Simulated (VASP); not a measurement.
W, 1 atom in the cell. It takes space group Fm-3m (No. 225, cubic). Conventional cell: a = 3.942 Å, b = 3.942 Å, c = 3.942 Å, α = 90.00°, β = 90.00°, γ = 90.00°. W (site symmetry m-3m) has 12 W at 2.79 Å within 3.7 Å. This isn't the form of W at room conditions, which is bcc.

| Quantity | Value |
| --- | --- |
| Program | VASP 6.6.1 |
| Task | single point |
| Functional | LDA |
| Potentials or basis | VASP PAW LDA potentials, release 64 (W_sv) |
| Cutoff | 500 eV |
| k mesh | 20 × 20 × 20 |
| Occupations | fermi-dirac, width 0.15 eV |
| Spin | no spin polarisation |
| Dipole correction | no |
| Further INCAR settings | ALGO = Normal; EDIFF = 1e-06; NBANDS = 13 |

Potentials or basis: VASP PAW LDA potentials, release 64 (W_sv).

The run is started by

```bash
$ cat potpaw_LDA.64/W_sv/POTCAR > POTCAR
$ mpirun -np 1 vasp_std > vasp.out
```

Hardware: 1 thread of Intel Xeon 8481C (shared host).

Q: How long does it take, and how much memory?

A: Run time: 31 s on 1 thread of Intel Xeon 8481C, on a shared host, peak memory 0.16 GiB. Counts: scf iterations 11, k points 256.
